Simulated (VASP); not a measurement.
# Rh (Im-3m) in VASP: a series of runs, part 2 of 2

VASP 6.6.1. Earlier steps stand in the parts before.

## 3. Electric field gradients, r2SCAN

File POSCAR:

```
Rh
1.0
   -1.5144787490      1.5144787490      1.5144787490
    1.5144787490     -1.5144787490      1.5144787490
    1.5144787490      1.5144787490     -1.5144787490
Rh
1
Direct
    0.0000000000      0.0000000000      0.0000000000
```

File INCAR.step1:

```
PREC     = Accurate       # precision mode
ENCUT    = 520            # plane-wave cutoff, eV
ISMEAR   = -1             # smearing method
SIGMA    = 0.05           # smearing width, eV
LREAL    = False          # projectors in reciprocal space
LASPH    = True           # aspherical terms in the spheres
NELM     = 60             # most SCF steps
NBANDS   = 14             # bands
GGA      = PE             # functional
ALGO     = Normal         # electronic algorithm
EDIFF    = 1E-4           # SCF threshold, eV
LWAVE    = True           # write WAVECAR
LCHARG   = False          # write CHGCAR
```

File INCAR.step2:

```
PREC     = Accurate       # precision mode
ENCUT    = 520            # plane-wave cutoff, eV
EDIFF    = 1E-8           # SCF threshold, eV
ISMEAR   = -1             # smearing method
SIGMA    = 0.05           # smearing width, eV
LREAL    = False          # projectors in reciprocal space
LASPH    = True           # aspherical terms in the spheres
NELM     = 60             # most SCF steps
ALGO     = Normal         # electronic algorithm
ISIF     = 2              # what is computed and relaxed
LWAVE    = False          # write WAVECAR
LCHARG   = False          # write CHGCAR
METAGGA  = R2SCAN         # meta-GGA
LMIXTAU  = True         
LEFG     = True         
NBANDS   = 14             # bands
ISTART   = 1
```

File KPOINTS:

```
regular mesh
0
Gamma
  16 16 16
```

Potentials or basis: VASP PAW PBE potentials, release 64 (Rh_pv).

Started as:

```console
cat potpaw_PBE.64/Rh_pv/POTCAR > POTCAR
cp INCAR.step1 INCAR
mpirun -np 1 vasp_std > vasp.out
cp INCAR.step2 INCAR
mpirun -np 1 vasp_std > vasp.out
```

OUTCAR:

```text
PREC = Accurate
   ENCUT = 520
   EDIFF = 1E-8
   ISMEAR = -1
   LREAL = False
   LASPH = True
   NELM = 60
   ISIF = 2
   METAGGA = R2SCAN
   ISTART = 1

 ion  position               nearest neighbor table
   1  0.000  0.000  0.000-

  LATTYP: Found a body centered cubic cell.
 ALAT       =     3.0289574980

  Lattice vectors:

 A1 = (  -1.5144787490,   1.5144787490,   1.5144787490)
 A2 = (   1.5144787490,  -1.5144787490,   1.5144787490)
 A3 = (   1.5144787490,   1.5144787490,  -1.5144787490)

Analysis of symmetry for initial positions (statically):
=====================================================================
 Subroutine PRICEL returns:
 Original cell was already a primitive cell.

 Routine SETGRP: Setting up the symmetry group for a
 body centered cubic supercell.

 Subroutine GETGRP returns: Found 48 space group operations
 (whereof 48 operations were pure point group operations)
 out of a pool of 48 trial point group operations.

The static configuration has the point symmetry O_h .

Analysis of symmetry for dynamics (positions and initial velocities):
=====================================================================
 Subroutine PRICEL returns:
 Original cell was already a primitive cell.

 Routine SETGRP: Setting up the symmetry group for a
 body centered cubic supercell.

 Subroutine GETGRP returns: Found 48 space group operations
 (whereof 48 operations were pure point group operations)
 out of a pool of 48 trial point group operations.

The dynamic configuration has the point symmetry O_h .

 Subroutine INISYM returns: Found 48 space group operations
 (whereof 48 operations are pure point group operations),
 and found     1 'primitive' translations

----------------------------------------------------------------------------------------

                                     Primitive cell

  volume of cell :      13.8947

  direct lattice vectors                    reciprocal lattice vectors
    -1.514478749  1.514478749  1.514478749     0.000000000  0.330146594  0.330146594
     1.514478749 -1.514478749  1.514478749     0.330146594  0.000000000  0.330146594
     1.514478749  1.514478749 -1.514478749     0.330146594  0.330146594  0.000000000

  length of vectors
     2.623154140  2.623154140  2.623154140     0.466897790  0.466897790  0.466897790

  position of ions in fractional coordinates (direct lattice)
     0.000000000  0.000000000  0.000000000

  ion indices of the primitive-cell ions
   primitive index   ion index
                 1           1

----------------------------------------------------------------------------------------

 KPOINTS: regular mesh

Automatic generation of k-mesh.
 Grid dimensions read from file:
 generate k-points for:   16   16   16

 Generating k-lattice:

  Cartesian coordinates                     Fractional coordinates (reciprocal lattice)
[... 72 lines left out ...]
   NUPDOWN=      -1.0000    fix difference up-down
   EMIN   =  10.00;   EMAX   =-10.00  energy-range for DOS
   EFERMI =   0.00;   METHOD = LEGACY
   ISMEAR =    -1;   SIGMA  =   0.05  broadening in eV -4-tet -1-fermi 0-gaus
   EFERMI_NEDOS =   21; number of points for ismear=-14 and -15
   IALGO  =     38    algorithm
   IMIX   =      4    mixing-type and parameters
     AMIX     =   0.40;   BMIX     =  1.00
     AMIX_MAG =   1.60;   BMIX_MAG =  1.00
  volume/ion in A,a.u.               =      13.89        93.77
  Fermi-wavevector in a.u.,A,eV,Ry     =   1.679405  3.173615 38.373881  2.820401
  Thomas-Fermi vector in A             =   2.763323
   LORBIT       =      0    0 simple, 1 ext, 2 COOP (PROOUT), +10 PAW based schemes
   METAGGA = R2SCAN    functional components
   LHFCALC =     F    Hartree Fock is set to
   AEXX    =    0.0000 exact exchange contribution
   IVDW    =     0    specifies the selected vdW correction
   LEPSILON=     F    determine dielectric tensor
   LRPA    =     F    only Hartree local field effects (RPA)
 non-spin polarized calculation
  energy-cutoff  :      520.00
  volume of cell :       13.89
 maximum number of plane-waves:       386
   NGX =  9   NGY =  9   NGZ =  9

 number of electron      14.9999993 magnetization

 Free energy of the ion-electron system (eV)
  ---------------------------------------------------
  ext. energy  EPLUGINS =         0.00000000
  ---------------------------------------------------
  free energy    TOTEN  =       -23.76981576 eV

  energy without entropy =      -23.74971815  energy(sigma->0) =      -23.75976695

 E-fermi :  11.3351     XC(G=0): -15.0864

 val. band max:       11.3340497189   @ k =   0.3750   0.1250   0.0625
 cond. band min:      11.3356705685   @ k =  -0.2500   0.3750   0.0625
 fundamental gap:      0.0016208496
 Fermi energy:        11.3350589240

 k-point     1 :       0.0000    0.0000    0.0000
  band No.  band energies     occupation
      1     -36.0563      2.00000
      2     -36.0563      2.00000
      3     -36.0563      2.00000
      4       3.4737      2.00000
      5       8.3513      2.00000
      6       8.3513      2.00000
      7       8.3513      2.00000
      8      10.8494      1.99988
      9      10.8494      1.99988
     10      29.2922      0.00000
     11      30.7552      0.00000
     12      30.7552      0.00000
     13      30.7552      0.00000
     14      41.2293      0.00000
[... 377 lines left out ...]
      1     -36.6613      2.00000
      2     -36.3085      2.00000
      3     -36.1215      2.00000
      4       6.3181      2.00000
      5       7.2776      2.00000
      6       8.4503      2.00000
      7      10.4224      2.00000
      8      11.3648      0.71073
      9      13.8748      0.00000
     10      25.2447      0.00000
     11      26.7267      0.00000
     12      29.2924      0.00000
     13      31.0647      0.00000
     14      34.9264      0.00000

 [... further k-points ...]

------------------------ aborting loop because EDIFF is reached ----------------------------------------

  FORCE on cell =-STRESS in cart. coord.  units (eV):
  Direction    XX          YY          ZZ          XY          YZ          ZX
  --------------------------------------------------------------------------------------
  -------------------------------------------------------------------------------------
  Total        0.4603593      0.4603593      0.4603593     -0.0000000      0.0000000     -0.0000000
  in kB       53.0833021     53.0833021     53.0833021     -0.0000000      0.0000000     -0.0000000
  external PRESSURE =      53.0833021 kB  Pullay stress =       0.0000000 kB

 VOLUME and BASIS-vectors are now :
 -----------------------------------------------------------------------------
  energy-cutoff  :      520.00
  volume of cell :       13.89
      direct lattice vectors                 reciprocal lattice vectors
    -1.514478749  1.514478749  1.514478749     0.000000000  0.330146594  0.330146594
     1.514478749 -1.514478749  1.514478749     0.330146594  0.000000000  0.330146594
     1.514478749  1.514478749 -1.514478749     0.330146594  0.330146594  0.000000000

 POSITION                                       TOTAL-FORCE (eV/Angst)
 -----------------------------------------------------------------------------------
      0.00000      0.00000      0.00000         0.000000      0.000000      0.000000
 -----------------------------------------------------------------------------------
    total drift:                                0.000000      0.000000      0.000000

  FREE ENERGIE OF THE ION-ELECTRON SYSTEM (eV)
  ---------------------------------------------------
  free  energy   TOTEN  =       -23.7698157573 eV

  energy  without entropy=      -23.7497181525  energy(sigma->0) =      -23.75976695

 Electric field gradients (V/A^2)
---------------------------------------------------------------------
 ion       V_xx      V_yy      V_zz      V_xy      V_xz      V_yz
---------------------------------------------------------------------
   1      -0.000     0.000     0.000     0.001     0.001     0.001
---------------------------------------------------------------------

 Electric field gradients after diagonalization (V/A^2)
 (convention: |V_zz| > |V_xx| > |V_yy|)
----------------------------------------------------------------------
 ion       V_xx      V_yy      V_zz     asymmetry (V_yy - V_xx)/ V_zz
----------------------------------------------------------------------
   1      -0.001    -0.001     0.002       0.000
----------------------------------------------------------------------

           NMR quadrupolar parameters

 Cq : quadrupolar parameter    Cq=e*Q*V_zz/h
 eta: asymmetry parameters     (V_yy - V_xx)/ V_zz
 Q  : nuclear electric quadrupole moment in mb (millibarn)
----------------------------------------------------------------------
 ion       Cq(MHz)       eta       Q (mb)
----------------------------------------------------------------------
   1       0.000       0.000       1.000
----------------------------------------------------------------------
```

It took 43 s on 1 thread of Intel Xeon 6975P-C (Granite Rapids), shared host; peak memory 0.15 GiB.

What came out:

```yaml
Free_energy: -23.7698 eV
Pressure: 5.3 GPa
```

Levels at points of the mesh, in eV from the Fermi level:
| k point | band 5 | band 6 | band 7 | band 8 | band 9 | band 10 |
| --- | --- | --- | --- | --- | --- | --- |
| (0.00, 0.00, 0.00) | -2.98 | -2.98 | -2.98 | -0.49 | -0.49 | 17.96 |
| (0.50, 0.00, 0.00) | -4.57 | -0.52 | -0.11 | 1.55 | 1.73 | 9.95 |
| (0.50, 0.50, 0.50) | -6.10 | 1.20 | 1.20 | 1.20 | 10.11 | 10.11 |

Caveat: without QUAD_EFG the Cq values of the log hold for a quadrupole moment of 1 mb, not for the nuclei; the PAW data sets were made with another functional, which shifts forces and pressure a little.

## 4. Electric field gradients, r2SCAN

This run uses another cell than the first one, of 14.47 Å³/atom, 1.042 times its volume.

File POSCAR:

```
Rh
1.0
   -1.5352276116      1.5352276116      1.5352276116
    1.5352276116     -1.5352276116      1.5352276116
    1.5352276116      1.5352276116     -1.5352276116
Rh
1
Direct
    0.0000000000      0.0000000000      0.0000000000
```

File INCAR.step1:

```
SYSTEM = Rh
PREC = Accurate
ENCUT = 520
ISMEAR = -1
SIGMA = 0.05
LREAL = .False.
LASPH = .True.
NELM = 80
NBANDS = 14
GGA = PE
ALGO = Normal
EDIFF = 1E-4
LWAVE = .True.
LCHARG = .False.
```

File INCAR.step2:

```
SYSTEM = Rh
PREC = Accurate
ENCUT = 520
EDIFF = 1E-8
ISMEAR = -1
SIGMA = 0.05
LREAL = .False.
LASPH = .True.
NELM = 80
ALGO = Normal
ISIF = 2
LWAVE = .False.
LCHARG = .False.
METAGGA = R2SCAN
LMIXTAU = .True.
LEFG = .True.
NBANDS = 14
ISTART = 1
```

File KPOINTS:

```
regular mesh
0
Gamma
  16 16 16
  0 0 0
```

Potentials or basis: VASP PAW PBE potentials, release 64 (Rh_pv).

Started as:

```console
cat potpaw_PBE.64/Rh_pv/POTCAR > POTCAR
cp INCAR.step1 INCAR
mpirun -np 1 vasp_std > vasp.out
cp INCAR.step2 INCAR
mpirun -np 1 vasp_std > vasp.out
```

OUTCAR:

```text
SYSTEM = Rh
   PREC = Accurate
   ENCUT = 520
   EDIFF = 1E-8
   ISMEAR = -1
   LREAL = .False.
   LASPH = .True.
   NELM = 80
   ISIF = 2
   METAGGA = R2SCAN
   ISTART = 1

 ion  position               nearest neighbor table
   1  0.000  0.000  0.000-

  LATTYP: Found a body centered cubic cell.
 ALAT       =     3.0704552232

  Lattice vectors:

 A1 = (  -1.5352276116,   1.5352276116,   1.5352276116)
 A2 = (   1.5352276116,  -1.5352276116,   1.5352276116)
 A3 = (   1.5352276116,   1.5352276116,  -1.5352276116)

[... 611 lines left out ...]
    total drift:                                0.000000     -0.000000      0.000000

  FREE ENERGIE OF THE ION-ELECTRON SYSTEM (eV)
  ---------------------------------------------------
  free  energy   TOTEN  =       -23.7696075983 eV

  energy  without entropy=      -23.7485671734  energy(sigma->0) =      -23.75908739

 Electric field gradients (V/A^2)
---------------------------------------------------------------------
 ion       V_xx      V_yy      V_zz      V_xy      V_xz      V_yz
---------------------------------------------------------------------
   1       0.000    -0.000     0.000    -0.000    -0.000    -0.000
---------------------------------------------------------------------

 Electric field gradients after diagonalization (V/A^2)
 (convention: |V_zz| > |V_xx| > |V_yy|)
----------------------------------------------------------------------
 ion       V_xx      V_yy      V_zz     asymmetry (V_yy - V_xx)/ V_zz
----------------------------------------------------------------------
   1       0.000     0.000    -0.000       0.000
----------------------------------------------------------------------

           NMR quadrupolar parameters

 Cq : quadrupolar parameter    Cq=e*Q*V_zz/h
 eta: asymmetry parameters     (V_yy - V_xx)/ V_zz
 Q  : nuclear electric quadrupole moment in mb (millibarn)
----------------------------------------------------------------------
 ion       Cq(MHz)       eta       Q (mb)
----------------------------------------------------------------------
   1      -0.000       0.000       1.000
----------------------------------------------------------------------
```

OSZICAR.step1:

```text
N       E                     dE             d eps       ncg     rms          rms(c)
DAV:   1     0.120107364184E+03    0.12011E+03   -0.87587E+03  4076   0.114E+03
DAV:   2    -0.576082543740E+01   -0.12587E+03   -0.12049E+03  4486   0.338E+02
DAV:   3    -0.731900426451E+01   -0.15582E+01   -0.15545E+01  4936   0.414E+01
DAV:   4    -0.732527589438E+01   -0.62716E-02   -0.62706E-02  4792   0.268E+00
DAV:   5    -0.732533683571E+01   -0.60941E-04   -0.60940E-04  4916   0.233E-01    0.924E+00
DAV:   6    -0.692794570762E+01    0.39739E+00   -0.74722E-01  4402   0.113E+01    0.351E+00
DAV:   7    -0.691609621250E+01    0.11849E-01   -0.13385E-02  4948   0.128E+00    0.173E+00
DAV:   8    -0.691344455276E+01    0.26517E-02   -0.26372E-03  4246   0.670E-01    0.128E-01
DAV:   9    -0.691338728039E+01    0.57272E-04   -0.48851E-05  2702   0.967E-02
   1 F= -.69133873E+01 E0= -.69016827E+01  d E =-.234091E-01
```

Wall time 43 s (1 thread of Intel Xeon 6975P-C (Granite Rapids), shared host); peak memory 0.15 GiB.

Results:

* Free energy: -23.7696 eV
* Pressure: -5.1 GPa

Caveat: without QUAD_EFG the Cq values of the log hold for a quadrupole moment of 1 mb, not for the nuclei; the PAW data sets were made with another functional, which shifts forces and pressure a little.
